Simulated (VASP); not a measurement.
# Re (Cmce) in VASP: relaxation of cell and atoms with PBE

Aim: the relaxation of cell and atoms of Re with PBE.

Everything below comes from runs of VASP 6.6.1. Logs are shortened: lines on timing, memory, paths and dates and some standing lists are left out, and cuts for length are marked.

### 1 The cell of the first run

Symmetry: Cmce, No. 64, orthorhombic system. The conventional cell has a = 5.187 Å, b = 3.428 Å, c = 6.992 Å, α = 90.00°, β = 90.00°, γ = 90.00°. Within 2.6 Å of Re (site symmetry m) lie 3 Re at 1.93 to 2.53 Å.

### 2 Relaxation of cell and atoms, PBE

Input file INCAR:

```
SYSTEM = Re
ALGO = Normal
EDIFF = 1E-7
EDIFFG = -0.04
ENCUT = 560
GGA = PE
GGA_COMPAT = .FALSE.
IBRION = 2
ISIF = 3
ISMEAR = 0
LASPH = .TRUE.
LCHARG = .FALSE.
LREAL = .FALSE.
LWAVE = .FALSE.
NELM = 120
NELMIN = 4
NSW = 90
PREC = Accurate
SIGMA = 0.1
```

Input file KPOINTS:

```
k-points
0
G
  6 6 4
  0 0 0
```

Input file POSCAR:

```
Re
1.0
    2.5932858359     -1.7139635538      0.0000000000
    2.5932858359      1.7139635538      0.0000000000
    0.0000000000      0.0000000000      6.9916844866
Re
4
Direct
    0.8500000000      0.1500000000      0.1170000000
    0.6500000000      0.3500000000      0.6170000000
    0.1500000000      0.8500000000      0.8830000000
    0.3500000000      0.6500000000      0.3830000000
```

Potentials or basis: VASP PAW PBE potentials, release 64 (Re_sv_GW).

On the command line:

```console
cat potpaw_PBE.64/Re_sv_GW/POTCAR > POTCAR
mpirun -np 1 vasp_std > vasp.out
```

OUTCAR:

```text
SYSTEM = Re
   EDIFF = 1E-7
   EDIFFG = -0.04
   ENCUT = 560
   GGA = PE
   IBRION = 2
   ISIF = 3
   ISMEAR = 0
   LASPH = .TRUE.
   LREAL = .FALSE.
   NELM = 120
   NELMIN = 4
   NSW = 90
   PREC = Accurate

 ion  position               nearest neighbor table
   1  0.850  0.150  0.117-   3 1.93   4 2.53   4 2.53   3 2.90   3 3.14   3 3.14   4 3.19   4 3.19

   2  0.650  0.350  0.617-   4 1.93   3 2.53   3 2.53   4 2.90   4 3.14   4 3.14   3 3.19   3 3.19

   3  0.150  0.850  0.883-   1 1.93   2 2.53   2 2.53   1 2.90   1 3.14   1 3.14   2 3.19   2 3.19

   4  0.350  0.650  0.383-   2 1.93   1 2.53   1 2.53   2 2.90   2 3.14   2 3.14   1 3.19   1 3.19

  LATTYP: Found a base centered orthorhombic cell.
 ALAT       =     3.4279271076
 B/A-ratio  =     1.5130344109
 C/A-ratio  =     2.0396246090

  Lattice vectors:

 A1 = (  -2.5932858359,  -1.7139635538,   0.0000000000)
 A2 = (   2.5932858359,  -1.7139635538,   0.0000000000)
 A3 = (   0.0000000000,   0.0000000000,   6.9916844866)

Analysis of symmetry for initial positions (statically):
=====================================================================
 Subroutine PRICEL returns:
 Original cell was already a primitive cell.

 Routine SETGRP: Setting up the symmetry group for a
 base centered orthorhombic supercell.

 Subroutine GETGRP returns: Found  8 space group operations
 (whereof  4 operations were pure point group operations)
 out of a pool of  8 trial point group operations.

The static configuration has the point symmetry C_2h.
 The point group associated with its full space group is D_2h.

Analysis of symmetry for dynamics (positions and initial velocities):
=====================================================================
 Subroutine PRICEL returns:
 Original cell was already a primitive cell.

 Routine SETGRP: Setting up the symmetry group for a
 base centered orthorhombic supercell.

 Subroutine GETGRP returns: Found  8 space group operations
 (whereof  4 operations were pure point group operations)
 out of a pool of  8 trial point group operations.

The dynamic configuration has the point symmetry C_2h.
 The point group associated with its full space group is D_2h.

 Subroutine INISYM returns: Found  8 space group operations
 (whereof  4 operations are pure point group operations),
 and found     1 'primitive' translations

----------------------------------------------------------------------------------------

                                     Primitive cell

  volume of cell :      62.1532
[... 87 lines left out ...]
   ISPIN  =      1    spin polarized calculation?
   LNONCOLLINEAR =      F non collinear calculations
   LSORBIT =      F    spin-orbit coupling
   LASPH  =      T    aspherical Exc in radial PAW
   ENCUT  =  560.0 eV  41.16 Ry    6.42 a.u.   6.00  6.00 13.49*2*pi/ulx,y,z
   NELM   =    120;   NELMIN=  4; NELMDL= -5     # of ELM steps
   EDIFF  = 0.1E-06   stopping-criterion for ELM
   LREAL  =      F    real-space projection
   EDIFFG = -.4E-01   stopping-criterion for IOM
   NSW    =     90    number of steps for IOM
   IBRION =      2    ionic relax: 0-MD 1-quasi-New 2-CG
   NFREE  =      1    steps in history (QN), initial steepest desc. (CG)
   ISIF   =      3    stress and relaxation
   ISYM   =      2    0-nonsym 1-usesym 2-fastsym
   POTIM  = 0.5000    time-step for ionic-motion
   TEBEG  =    0.0;   TEEND  =   0.0 temperature during run
   PSTRESS=    0.0 pullay stress
   NELECT =      60.0000    total number of electrons
   NUPDOWN=      -1.0000    fix difference up-down
   EMIN   =  10.00;   EMAX   =-10.00  energy-range for DOS
   EFERMI =   0.00;   METHOD = LEGACY
   ISMEAR =     0;   SIGMA  =   0.10  broadening in eV -4-tet -1-fermi 0-gaus
   EFERMI_NEDOS =   21; number of points for ismear=-14 and -15
   IALGO  =     38    algorithm
   IMIX   =      4    mixing-type and parameters
     AMIX     =   0.40;   BMIX     =  1.00
     AMIX_MAG =   1.60;   BMIX_MAG =  1.00
  volume/ion in A,a.u.               =      15.54       104.86
  Fermi-wavevector in a.u.,A,eV,Ry     =   1.617971  3.057521 35.617728  2.617829
  Thomas-Fermi vector in A             =   2.712309
   LORBIT       =      0    0 simple, 1 ext, 2 COOP (PROOUT), +10 PAW based schemes
   GGA     = PE    functional components
   LHFCALC =     F    Hartree Fock is set to
   AEXX    =    0.0000 exact exchange contribution
   IVDW    =     0    specifies the selected vdW correction
   LEPSILON=     F    determine dielectric tensor
   LRPA    =     F    only Hartree local field effects (RPA)
 conjugate gradient relaxation of ions
 non-spin polarized calculation
 Gauss-broadening in eV      SIGMA  =   0.10
  energy-cutoff  :      560.00
  volume of cell :       62.15
 maximum number of plane-waves:      1896
   NGX = 11   NGY = 11   NGZ = 27

--------------------------------------- Ionic step        1  -------------------------------------------

 number of electron      60.0000000 magnetization

 Free energy of the ion-electron system (eV)
  ---------------------------------------------------
  ext. energy  EPLUGINS =         0.00000000
  ---------------------------------------------------
  free energy    TOTEN  =       -44.90906180 eV

  energy without entropy =      -44.89708156  energy(sigma->0) =      -44.90307168

------------------------ aborting loop because EDIFF is reached ----------------------------------------

  FORCE on cell =-STRESS in cart. coord.  units (eV):
  Direction    XX          YY          ZZ          XY          YZ          ZX
  --------------------------------------------------------------------------------------
  -------------------------------------------------------------------------------------
  Total      -11.3396365     29.1304213     60.6860429      0.0000000     -0.0000000      0.0000000
  in kB     -292.3115173    750.9198065   1564.3560785      0.0000000     -0.0000000      0.0000000
  external PRESSURE =     674.3214559 kB  Pullay stress =       0.0000000 kB
[... 1986 lines left out ...]
     35      12.3304      0.00000
     36      13.0036      0.00000

 [... further k-points ...]

[... ionic steps 4 to 27 ...]

--------------------------------------- Ionic step       28  -------------------------------------------

 number of electron      59.9999993 magnetization

------------------------ aborting loop because EDIFF is reached ----------------------------------------
[... 71 lines left out ...]
--------------------------------------- Ionic step       30  -------------------------------------------

 number of electron      59.9999992 magnetization

 Free energy of the ion-electron system (eV)
  ---------------------------------------------------
  ext. energy  EPLUGINS =         0.00000000
  ---------------------------------------------------
  free energy    TOTEN  =       -55.92038683 eV

  energy without entropy =      -55.90344982  energy(sigma->0) =      -55.91191832

 E-fermi :  13.0143     XC(G=0): -14.1351

 val. band max:       13.0111944362   @ k =   0.1667   0.1667   0.2500
 cond. band min:      13.0225818441   @ k =   0.1667   0.1667   0.5000
 fundamental gap:      0.0113874079
 Fermi energy:        13.0142906285
[... 967 lines left out ...]
  FREE ENERGIE OF THE ION-ELECTRON SYSTEM (eV)
  ---------------------------------------------------
  free  energy   TOTEN  =       -55.9203868256 eV

  energy  without entropy=      -55.9034498152  energy(sigma->0) =      -55.91191832

 reached required accuracy - stopping structural energy minimisation
```

Run time: 44 min. Hardware: 1 thread of Intel Xeon Platinum 8259CL at 2.50GHz (Skylake/Cascade Lake), shared host; peak memory 0.24 GiB.

Results:

```
Free energy                           : -55.9204 eV
Relaxed volume                        : 14.94 Å³/atom
Relaxed cell                          : a = 2.763 Å, b = 2.763 Å, c = 7.829 Å, α = 90.00°, β = 90.00°, γ = 89.54°
Space group after relaxing (to 0.1 Å) : Fm-3m (No. 225)
Pressure after relaxing               : -0.1 GPa
Largest force after relaxing          : 0.005 eV/Å
Band gap on the k mesh                : zero (bands 30 and 31 overlap by 4.26 eV)
```

Forces in eV/Å, atoms in the order of the input:
```
Re   0.000 -0.005  0.001
Re   0.000  0.005  0.001
Re   0.000  0.005 -0.001
Re   0.000 -0.005 -0.001
```

Stress tensor (GPa, compression positive):
```
-0.14  0.00  0.00
 0.00  0.00  0.00
 0.00  0.00 -0.10
```

Final structure:
```yaml
crystal:
  lattice:
    - [1.96136, -1.94576, 0.00000]
    - [1.96136, 1.94576, 0.00000]
    - [0.00000, 0.00000, 7.82857]
  atoms:
    - { symbol: Re, position: [0.74983, 0.25017, 0.12500] }
    - { symbol: Re, position: [0.75017, 0.24983, 0.62500] }
    - { symbol: Re, position: [0.25017, 0.74983, 0.87500] }
    - { symbol: Re, position: [0.24983, 0.75017, 0.37500] }
```

Levels at points of the mesh, in eV from the Fermi level:
```csv
k point,band 26,band 27,band 28,band 29,band 30,band 31,band 32,band 33,band 34,band 35
"(0.00, 0.00, 0.00)",-1.76,-1.22,-1.22,0.39,0.39,0.42,0.42,1.24,1.38,2.44
"(0.50, 0.00, 0.00)",-2.08,-1.97,-1.97,-0.31,-0.31,0.22,0.22,1.05,1.05,3.78
"(0.50, 0.50, 0.00)",-3.10,0.21,0.21,2.70,2.86,3.75,3.76,4.49,4.55,4.58
"(0.00, 0.00, 0.50)",-1.29,-1.20,-1.20,0.29,0.29,0.34,0.34,1.64,1.64,2.87
"(0.50, 0.00, 0.50)",-1.44,-1.44,-1.44,-1.40,-1.40,-1.40,-1.40,2.66,2.66,2.66
"(0.50, 0.50, 0.50)",-0.19,-0.10,-0.10,2.10,2.10,2.11,2.11,4.55,4.55,4.59
```

Caveat: the k points lie up to 0.38 Å⁻¹ apart in the final cell, too coarse for converged energies and pressures of a metal; spin-orbit coupling is left out, which moves the levels of the heavy elements.
